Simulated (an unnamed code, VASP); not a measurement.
Two plane-wave programs on IrRh4

```
Ir Rh
1.0
     2.74457    0.00000    0.00000
    -1.37229    2.37687    0.00000
     0.00000    0.00000   21.81773
Ir Rh
2 8
Direct
  0.33333 0.66667 0.75000
  0.66667 0.33333 0.25000
  0.33333 0.66667 0.95032
  0.33333 0.66667 0.15033
  0.33333 0.66667 0.34967
  0.33333 0.66667 0.54968
  0.66667 0.33333 0.04968
  0.66667 0.33333 0.45032
  0.66667 0.33333 0.65033
  0.66667 0.33333 0.84967
```

Alike in both runs: functional PBE; k mesh 6 × 6 × 1; occupations gaussian, width 0.1 eV; no spin polarisation.

The unnamed code relaxed the structure, and its values are those at the end. VASP's run is a single point on that final structure, the one shown.

```csv
,VASP,unnamed code
version,VASP 6.6.1,unnamed code
potentials or method,"VASP PAW PBE potentials, release 64 (Ir, Rh_pv)","scalar-relativistic, plane waves, PAW"
plane-wave cutoff (eV),500,420
valence electrons in the cell,138,170
```

The unnamed code gave:

```
gap on the k mesh at the Fermi level (eV) : none
pressure (GPa)                            : -0.2
rms of the force components (eV/Å)        : 0.002
```

Estimate VASP's values.

gap on the k mesh at the Fermi level (eV): none; pressure (GPa): -0.1; rms of the force components (eV/Å): 0.011.

A gap of «none» marks a metal or a gap that the smearing closes. With one functional, cell and mesh, what is left measures potentials, basis and numerics. VASP's potentials hold 138 valence electrons a cell and the unnamed code's 170, so a difference there can come from the potentials and not from the codes.

The k mesh is coarse, so the values compare programs but aren't converged. Neither program's run includes spin-orbit coupling.

How long it took:

- unnamed code: 100 s of wall time on 1 thread of an Intel Xeon Platinum 8259CL (Skylake/Cascade Lake), started by `dft run input.yaml --threads 1 --pin off --max-ram 2560MiB --backend cpu --events-out ev --progress --plain --runs-dir out`.

Each run was timed once on a host shared with other jobs, which can slow it. The unnamed code's time covers its whole relaxation, of 12 steps. The unnamed code was a development build. These times show the scale of the cost.
